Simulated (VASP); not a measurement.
The system is MnSe2.

```
CELL_PARAMETERS angstrom
0.00000 3.00794 3.00794
3.00794 0.00000 3.00794
3.00794 3.00794 0.00000
ATOMIC_POSITIONS crystal
Mn 0.00000 0.00000 0.00000
Se 0.25000 0.25000 0.25000
Se 0.75000 0.75000 0.75000
```

Base run:

* Program: VASP 6.6.1
* Functional: PBEsol
* Potentials or basis: VASP PAW PBE potentials, release 64 (Mn_pv, Se)
* Cutoff: 500 eV
* k mesh: 6 × 6 × 6
* Occupations: gaussian, width 0.05 eV
* Spin: no spin polarisation
* Hubbard terms: Mn d U = 5.0 eV, J = 0.7 eV

Its results: pressure -5.2 GPa.

Problem. The run is repeated on the same cell with these changes: spin from no spin polarisation to collinear spin; further incar settings from ALGO = Normal; EDIFF = 1e-06; NBANDS = 20 to ALGO = Normal; EDIFF = 1e-06; NBANDS = 24. What comes out?

Solution. Pressure 15.1 GPa; net moment 3.69 μB per cell; site moments Mn +4.14; Se -0.24 μB.

Caveats: the PAW data sets were made with another functional, which shifts forces and pressure a little; the cell stands under tension (at least some runs); an odd number of electrons without spin polarisation forces a metal (at least some runs); a magnetic or distorted state may lie lower (at least some runs); U without spin polarisation on a metal has little footing (at least some runs); the cell stands under pressure (at least some runs); a cell with one magnetic atom can't hold antiferromagnetic order, which such compounds often take (at least some runs).

Timing: of two timed runs behind this (PBEsol+U single point; inputs of 3 atoms), the shorter took 22 s of wall time and the longer 51 s, on one MPI rank of Intel Xeon (Emerald Rapids). Launch command: `mpirun -np 1 vasp_std > vasp.out`. The hosts were shared with other jobs.
